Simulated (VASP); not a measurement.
# TePb (Fm-3m) in VASP: a series of runs

TePb is run at these levels: LDA; tasks: elastic constants.

Everything below comes from runs of VASP 6.6.1. Logs are shortened: lines on timing, memory, paths and dates and some standing lists are left out, and cuts for length are marked.

## Step 1: The cell of the first run

It takes space group Fm-3m (No. 225, cubic). Conventional cell: a = 6.340 Å, b = 6.340 Å, c = 6.340 Å, α = 90.00°, β = 90.00°, γ = 90.00°. Te (site symmetry m-3m) has 6 Pb at 3.17 Å within 4.2 Å. Within 4.2 Å of Pb (site symmetry m-3m) lie 6 Te at 3.17 Å.

## Step 2: Elastic constants, LDA

The input, INCAR:

```
SYSTEM = TePb
PREC = Accurate
ENCUT = 600
EDIFF = 1E-8
ISMEAR = 0
SIGMA = 0.01
LREAL = .FALSE.
LASPH = .TRUE.
NELM = 100
ALGO = Normal
ISIF = 3
LWAVE = .FALSE.
LCHARG = .FALSE.
GGA = CA
NBANDS = 17
IBRION = 6
NFREE = 2
POTIM = 0.015
NSW = 1
```

The input, KPOINTS:

```
Automatic mesh
0
G
  6 6 6
  0 0 0
```

The input, POSCAR:

```
TePb
1.0
    0.0000000000      3.1702394901      3.1702394901
    3.1702394901      0.0000000000      3.1702394901
    3.1702394901      3.1702394901      0.0000000000
Te Pb
1 1
Direct
    0.5000000000      0.5000000000      0.5000000000
    0.0000000000      0.0000000000      0.0000000000
```

Potentials or basis: VASP PAW LDA potentials, release 64 (Te, Pb_d).

The run is started by

```sh
$ cat potpaw_LDA.64/Te/POTCAR potpaw_LDA.64/Pb_d/POTCAR > POTCAR
$ mpirun -np 1 vasp_std > vasp.out
```

OUTCAR:

```text
SYSTEM = TePb
   PREC = Accurate
   ENCUT = 600
   EDIFF = 1E-8
   ISMEAR = 0
   LREAL = .FALSE.
   LASPH = .TRUE.
   NELM = 100
   ISIF = 3
   GGA = CA
   IBRION = 6
   NFREE = 2
   POTIM = 0.015
   NSW = 1

 ion  position               nearest neighbor table
   1  0.500  0.500  0.500-   2 3.17   2 3.17   2 3.17   2 3.17   2 3.17   2 3.17
   2  0.000  0.000  0.000-   1 3.17   1 3.17   1 3.17   1 3.17   1 3.17   1 3.17

  LATTYP: Found a face centered cubic cell.
 ALAT       =     6.3404789802

  Lattice vectors:

 A1 = (   0.0000000000,   3.1702394901,   3.1702394901)
 A2 = (   3.1702394901,   0.0000000000,   3.1702394901)
 A3 = (   3.1702394901,   3.1702394901,   0.0000000000)

Analysis of symmetry for initial positions (statically):
=====================================================================
 Subroutine PRICEL returns:
 Original cell was already a primitive cell.

 Routine SETGRP: Setting up the symmetry group for a
 face centered cubic supercell.

 Subroutine GETGRP returns: Found 48 space group operations
 (whereof 48 operations were pure point group operations)
 out of a pool of 48 trial point group operations.

The static configuration has the point symmetry O_h .

Analysis of symmetry for dynamics (positions and initial velocities):
=====================================================================
 Subroutine PRICEL returns:
 Original cell was already a primitive cell.

 Routine SETGRP: Setting up the symmetry group for a
 face centered cubic supercell.

 Subroutine GETGRP returns: Found 48 space group operations
 (whereof 48 operations were pure point group operations)
 out of a pool of 48 trial point group operations.

The dynamic configuration has the point symmetry O_h .

 Subroutine INISYM returns: Found 48 space group operations
 (whereof 48 operations are pure point group operations),
 and found     1 'primitive' translations

----------------------------------------------------------------------------------------

                                     Primitive cell

  volume of cell :      63.7245

  direct lattice vectors                    reciprocal lattice vectors
     0.000000000  3.170239490  3.170239490    -0.157716791  0.157716791  0.157716791
     3.170239490  0.000000000  3.170239490     0.157716791 -0.157716791  0.157716791
     3.170239490  3.170239490  0.000000000     0.157716791  0.157716791 -0.157716791

  length of vectors
     4.483395683  4.483395683  4.483395683     0.273173496  0.273173496  0.273173496

  position of ions in fractional coordinates (direct lattice)
     0.500000000  0.500000000  0.500000000
     0.000000000  0.000000000  0.000000000

  ion indices of the primitive-cell ions
   primitive index   ion index
                 1           1
                 2           2

----------------------------------------------------------------------------------------

 KPOINTS: Automatic mesh

Automatic generation of k-mesh.
 Grid dimensions read from file:
 generate k-points for:    6    6    6

 Generating k-lattice:

  Cartesian coordinates                     Fractional coordinates (reciprocal lattice)
    -0.026286132  0.026286132  0.026286132     0.166666667  0.000000000  0.000000000
     0.026286132 -0.026286132  0.026286132     0.000000000  0.166666667  0.000000000
     0.026286132  0.026286132 -0.026286132     0.000000000  0.000000000  0.166666667

  Length of vectors
     0.045528916  0.045528916  0.045528916

  Shift w.r.t. Gamma in fractional coordinates (k-lattice)
     0.000000000  0.000000000  0.000000000

 Subroutine IBZKPT returns following result:
 ===========================================

 Found     16 irreducible k-points:

 Following reciprocal coordinates:
            Coordinates               Weight
  0.000000  0.000000  0.000000      1.000000
  0.166667  0.000000  0.000000      8.000000
  0.333333  0.000000  0.000000      8.000000
[... 39 lines left out ...]
   POTIM  = 0.0150    time-step for ionic-motion
   TEBEG  =    0.0;   TEEND  =   0.0 temperature during run
   PSTRESS=    0.0 pullay stress
   NELECT =      20.0000    total number of electrons
   NUPDOWN=      -1.0000    fix difference up-down
   EMIN   =  10.00;   EMAX   =-10.00  energy-range for DOS
   EFERMI =   0.00;   METHOD = LEGACY
   ISMEAR =     0;   SIGMA  =   0.01  broadening in eV -4-tet -1-fermi 0-gaus
   EFERMI_NEDOS =   21; number of points for ismear=-14 and -15
   IALGO  =     38    algorithm
   IMIX   =      4    mixing-type and parameters
     AMIX     =   0.40;   BMIX     =  1.00
     AMIX_MAG =   1.60;   BMIX_MAG =  1.00
  volume/ion in A,a.u.               =      31.86       215.02
  Fermi-wavevector in a.u.,A,eV,Ry     =   1.112541  2.102398 16.840582  1.237748
  Thomas-Fermi vector in A             =   2.249116
   LORBIT       =      0    0 simple, 1 ext, 2 COOP (PROOUT), +10 PAW based schemes
   GGA     = CA    functional components
   LHFCALC =     F    Hartree Fock is set to
   AEXX    =    0.0000 exact exchange contribution
   IVDW    =     0    specifies the selected vdW correction
   LEPSILON=     F    determine dielectric tensor
   LRPA    =     F    only Hartree local field effects (RPA)
 finite differences with symmetry
 non-spin polarized calculation
 Gauss-broadening in eV      SIGMA  =   0.01
  energy-cutoff  :      600.00
  volume of cell :       63.72
 maximum number of plane-waves:      2158
   NGX = 17   NGY = 17   NGZ = 17

--------------------------------------- Ionic step        1  -------------------------------------------

 number of electron      19.9999998 magnetization

 Free energy of the ion-electron system (eV)
  ---------------------------------------------------
  ext. energy  EPLUGINS =         0.00000000
  ---------------------------------------------------
  free energy    TOTEN  =        -8.77098059 eV

  energy without entropy =       -8.77098059  energy(sigma->0) =       -8.77098059

------------------------ aborting loop because EDIFF is reached ----------------------------------------

  FORCE on cell =-STRESS in cart. coord.  units (eV):
  Direction    XX          YY          ZZ          XY          YZ          ZX
  --------------------------------------------------------------------------------------
  -------------------------------------------------------------------------------------
  Total        0.4403097      0.4403097      0.4403097      0.0000000      0.0000000     -0.0000000
  in kB       11.0703833     11.0703833     11.0703833      0.0000000      0.0000000     -0.0000000
  external PRESSURE =      11.0703833 kB  Pullay stress =       0.0000000 kB
[... 89 lines left out ...]
  FREE ENERGIE OF THE ION-ELECTRON SYSTEM (eV)
  ---------------------------------------------------
  free  energy   TOTEN  =        -8.7572041867 eV

  energy  without entropy=       -8.7572041867  energy(sigma->0) =       -8.75720419

[... ionic steps 4 to 14 ...]

--------------------------------------- Ionic step       15  -------------------------------------------

 number of electron      19.9999999 magnetization

------------------------ aborting loop because EDIFF is reached ----------------------------------------
[... 67 lines left out ...]
--------------------------------------- Ionic step       17  -------------------------------------------

 number of electron      19.9999999 magnetization

 Free energy of the ion-electron system (eV)
  ---------------------------------------------------
  ext. energy  EPLUGINS =         0.00000000
  ---------------------------------------------------
  free energy    TOTEN  =        -8.77091893 eV

  energy without entropy =       -8.77091893  energy(sigma->0) =       -8.77091893

 E-fermi :   6.2437     XC(G=0):  -9.8264

 val. band max:        6.1941907376   @ k =   0.5000   0.0000   0.0000
 cond. band min:       6.7058081372   @ k =   0.5000   0.0000   0.0000
 fundamental gap:      0.5116173996
 Fermi energy:         6.2436641978

 k-point     1 :       0.0000    0.0000    0.0000
  band No.  band energies     occupation
      1     -10.6019      2.00000
      2     -10.6019      2.00000
      3     -10.5832      2.00000
      4     -10.5832      2.00000
      5     -10.5832      2.00000
      6      -6.3659      2.00000
[... 457 lines left out ...]
      4     -10.5646      2.00000
      5     -10.5575      2.00000
      6      -4.4203      2.00000
[... 9 lines left out ...]
     16      14.4337      0.00000
     17      16.5998      0.00000

 [... further k-points ...]

------------------------ aborting loop because EDIFF is reached ----------------------------------------

  FORCE on cell =-STRESS in cart. coord.  units (eV):
  Direction    XX          YY          ZZ          XY          YZ          ZX
  --------------------------------------------------------------------------------------
  -------------------------------------------------------------------------------------
  Total        0.4440358      0.4398095      0.4398095      0.0000000     -0.0000000      0.0000000
  in kB       11.1640656     11.0578076     11.0578076      0.0000000     -0.0000000      0.0000000
  external PRESSURE =      11.0932269 kB  Pullay stress =       0.0000000 kB
[... 17 lines left out ...]
  FREE ENERGIE OF THE ION-ELECTRON SYSTEM (eV)
  ---------------------------------------------------
  free  energy   TOTEN  =        -8.7709189342 eV

  energy  without entropy=       -8.7709189342  energy(sigma->0) =       -8.77091893

 INTERNAL STRAIN TENSORS FROM STRAINED CELLS
 ============================================

 INTERNAL STRAIN TENSOR FOR ION    1 for displacements in x,y,z  (eV/Angst):
          X           Y           Z          XY          YZ          ZX
  --------------------------------------------------------------------------------
  x    -0.00000    -0.00000     0.00000     0.00000    -0.00000     0.00000
  y     0.00000     0.00000    -0.00000     0.00000    -0.00000     0.00000
  z    -0.00000     0.00000     0.00000     0.00000    -0.00000     0.00000

 INTERNAL STRAIN TENSORS FROM DISPLACED ATOMS
 ============================================

 INTERNAL STRAIN TENSOR FOR ION    1 for displacements in x,y,z  (eV/Angst):
          X           Y           Z          XY          YZ          ZX
  --------------------------------------------------------------------------------
  x     0.00000     0.00000     0.00000     0.00000     0.00000     0.00000
  y     0.00000     0.00000     0.00000     0.00000     0.00000     0.00000
  z     0.00000     0.00000     0.00000     0.00000     0.00000     0.00000

 INTERNAL STRAIN TENSOR FOR ION    2 for displacements in x,y,z  (eV/Angst):
          X           Y           Z          XY          YZ          ZX
  --------------------------------------------------------------------------------
  x     0.00000     0.00000     0.00000     0.00000     0.00000     0.00000
  y     0.00000     0.00000     0.00000     0.00000     0.00000     0.00000
  z     0.00000     0.00000     0.00000     0.00000     0.00000     0.00000

 Eigenvectors and eigenvalues of the dynamical matrix
 ----------------------------------------------------

   1 f  =    1.308657 THz     8.222532 2PiTHz   43.652083 cm-1     5.412166 meV
             X         Y         Z           dx          dy          dz
      3.170239  3.170239  3.170239    -0.786298    0.000000    0.000000
      0.000000  0.000000  0.000000     0.617848    0.000000    0.000000
[... 21 lines left out ...]
   6 f/i=    0.000826 THz     0.005188 2PiTHz    0.027541 cm-1     0.003415 meV
             X         Y         Z           dx          dy          dz
      3.170239  3.170239  3.170239     0.000000   -0.511363   -0.346762
      0.000000  0.000000  0.000000     0.000000   -0.650781   -0.441303

--------------------------------------------------------------------------------------------------------

 ELASTIC MODULI CONTR FROM IONIC RELAXATION (kBar)
 Direction    XX          YY          ZZ          XY          YZ          ZX
 --------------------------------------------------------------------------------
 XX           0.0000      0.0000      0.0000      0.0000      0.0000      0.0000
 YY           0.0000      0.0000      0.0000      0.0000      0.0000      0.0000
 ZZ           0.0000      0.0000      0.0000      0.0000      0.0000      0.0000
 XY           0.0000      0.0000      0.0000      0.0000      0.0000      0.0000
 YZ           0.0000      0.0000      0.0000      0.0000      0.0000      0.0000
 ZX           0.0000      0.0000      0.0000      0.0000      0.0000      0.0000
 --------------------------------------------------------------------------------

 TOTAL ELASTIC MODULI (kBar)
 Direction    XX          YY          ZZ          XY          YZ          ZX
 --------------------------------------------------------------------------------
 XX        1501.1057     51.3228     51.3228      0.0000      0.0000      0.0000
 YY          51.3228   1501.1057     51.3228      0.0000      0.0000     -0.0000
 ZZ          51.3228     51.3228   1501.1057      0.0000     -0.0000      0.0000
 XY           0.0000      0.0000      0.0000    155.6622     -0.0000      0.0000
 YZ           0.0000      0.0000     -0.0000     -0.0000    155.6622      0.0000
 ZX           0.0000     -0.0000      0.0000      0.0000      0.0000    155.6622
 --------------------------------------------------------------------------------
```

Run time: 5.4 min. Hardware: 1 thread of Intel Xeon 6975P-C (Granite Rapids), shared host; peak memory 0.28 GiB.

Results:

- Elastic constants C11, C12, C44: 151, 6, 16 GPa
- Voigt bulk modulus: 55 GPa
- Highest phonon frequency at Γ, LO-TO splitting left out: 44 cm⁻¹

Phonon frequencies in cm⁻¹ (negative: imaginary):
```tsv
q point	frequencies
(0.000, 0.000, 0.000)	0 0 0 44 44 44
```

Elastic tensor in Voigt notation (GPa, in the Cartesian axes of the cell as first typed):
```
151   6   6   0   0   0
  6 151   6   0   0   0
  6   6 151   0   0   0
  0   0   0  16   0   0
  0   0   0   0  16   0
  0   0   0   0   0  16
```

Clamped-ion elastic tensor (GPa):
```
151   6   6   0   0   0
  6 151   6   0   0   0
  6   6 151   0   0   0
  0   0   0  16   0   0
  0   0   0   0  16   0
  0   0   0   0   0  16
```

Pressure term: the cell is under a pressure of 1.1 GPa, the mean of the first three numbers on OUTCAR's first "in kB" line. With IBRION = 6, VASP's tables follow a convention in which the nine constants of the upper-left block (C11, C12, …, C33) lack the cell's pressure, while stability, moduli and sound speeds follow from the slopes of stress against strain, which include it. So 1.1 GPa was added to those nine, and the others, such as C44, are unchanged. That makes C11 151 GPa in place of 150, and the Voigt bulk modulus 55 GPa in place of 53. The table in the OUTCAR excerpt is as VASP printed it.

Caveat: the cell is under stress, which shifts elastic constants; spin-orbit coupling is left out, which moves the levels of the heavy elements.

(Part 1 of 2 ends here.)
